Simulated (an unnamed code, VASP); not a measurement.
**One calculation of Al, two programs**

The input INCAR:

```
PREC     = Accurate       # precision mode
ENCUT    = 520            # plane-wave cutoff, eV
EDIFF    = 1E-7           # SCF threshold, eV
ISMEAR   = 0              # smearing method
SIGMA    = 0.15           # smearing width, eV
LREAL    = F              # projectors in reciprocal space
LASPH    = T              # aspherical terms in the spheres
NELM     = 60             # most SCF steps
ALGO     = Fast           # electronic algorithm
ISIF     = 2              # what is computed and relaxed
LWAVE    = F              # write WAVECAR
LCHARG   = F              # write CHGCAR
GGA      = PS             # functional
NBANDS   = 8              # bands
```

The input KPOINTS:

```
regular mesh
0
Gamma
  20 20 20
```

File POSCAR:

```
Al
1.0
   -1.5912186900      1.5971857601      1.5971857601
    1.5912186900     -1.5852516199      1.5852516199
    1.5912186900      1.5852516199     -1.5852516199
Al
1
Direct
    0.0000000000      0.0000000000      0.0000000000
```

Input for the unnamed code:

```yaml
crystal:
  lattice:
    - [-1.59121869, 1.5971857601, 1.5971857601]
    - [1.59121869, -1.5852516199, 1.5852516199]
    - [1.59121869, 1.5852516199, -1.5852516199]
  atoms:
    - { symbol: Al, position: [0.0, 0.0, 0.0] }
basis:
  ecutwfc: 420
kpoints:
  mp_grid: { grid: [20, 20, 20] }
hamiltonian:
  xc: pbesol
scf:
  occupations: { method: gaussian, width: 0.15 }
output:
  forces: true
  stress: true
  eigenvalues: true
```

Change from the starting cell: strain +0.0075 x Voigt [0, 0, 0, 1, 0, 0], atoms carried along.

Alike in both runs: task single point; functional PBEsol; k mesh 20 × 20 × 20; occupations gaussian, width 0.15 eV; no spin polarisation.

|  | VASP | unnamed code |
| --- | --- | --- |
| version | VASP 6.6.1 | unnamed code |
| potentials or method | VASP PAW PBE potentials, release 64 (Al) | scalar-relativistic, plane waves, PAW |
| plane-wave cutoff (eV) | 520 | 420 |
| valence electrons in the cell | 3 | 3 |

VASP gave:

```
gap on the k mesh at the Fermi level (eV)                     : none
pressure (GPa)                                                : 2.3
traceless stress, the component that is largest in VASP (GPa) : -0.31
```

**Question.** Which values does the unnamed code return?

**Answer.** gap on the k mesh at the Fermi level (eV): none; pressure (GPa): 2.2; traceless stress, the component that is largest in VASP (GPa): -0.31.

VASP's potentials were made for PBE, not for PBEsol. A gap of «none» marks a metal or a gap that the smearing closes.

Cost of the runs:

|  | unnamed code | VASP |
| --- | --- | --- |
| wall time | 4.3 s | not given |
| run on | 1 thread | 1 core |
| processor | Intel Xeon Platinum 8488C (Sapphire Rapids) | Intel Xeon Platinum 8259CL (Skylake/Cascade Lake) |
| launch command | `dft run input.yaml --threads 1 --pin off --max-ram 2560MiB --backend cpu --events-out ev --progress --plain --runs-dir out` | `mpirun -np 1 vasp_std > vasp.out` |

Each run was timed once on a host shared with other jobs, which can slow it. A time includes anything else that the run computed. The unnamed code was a development build.
